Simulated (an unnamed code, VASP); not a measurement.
## One calculation of Ag, two programs

```
Ag
1.0
     2.94010    0.00000    0.00000
    -1.47005    2.54620    0.00000
     0.00000    0.00000    4.76296
Ag
2
Direct
  0.27333 0.63667 0.20500
  0.72667 0.36333 0.79500
```

Change from the starting cell: shortest bond scaled by 0.82, PAW files.

Alike in both runs: task electric field gradients; functional r2SCAN; k mesh 12 × 12 × 6; occupations fermi-dirac, width 0.05 eV; no spin polarisation.

```csv
,VASP,unnamed code
version,VASP 6.6.1,unnamed code
potentials or method,"VASP PAW PBE potentials, release 64 (Ag_sv_GW)","PAW with the unnamed code's default frozen-core files, scalar-relativistic"
plane-wave cutoff (eV),510,500
valence electrons in the cell,38,38
```

|  | VASP | unnamed code | unnamed code less VASP |
| --- | --- | --- | --- |
| rms of the force components (eV/Å) | 2.081 | 2.073 | -0.0087 |
| size of Vzz on the site where it differs most (V/Å²) | 11.2 | 11.2 | +0.04 |

VASP's potentials were made for PBE, not for r2SCAN. Atom by atom the forces differ by 0.009 eV/Å (rms over components).

Run times:

|  | VASP | unnamed code |
| --- | --- | --- |
| wall time | not given | 15 s |
| run on | 1 core | 1 thread |
| processor | Intel Xeon Platinum 8259CL (Skylake/Cascade Lake) | Intel Xeon Platinum 8488C (Sapphire Rapids) |
| launch command | `mpirun -np 1 vasp_std > vasp.out` | `dft run input.yaml --threads 1 --pin off --max-ram 2048MiB --backend cpu --events-out ev --progress --plain --runs-dir out` |

Each run was timed once on a host shared with other jobs, which can slow it. A time includes anything else that the run computed. The unnamed code was a development build.
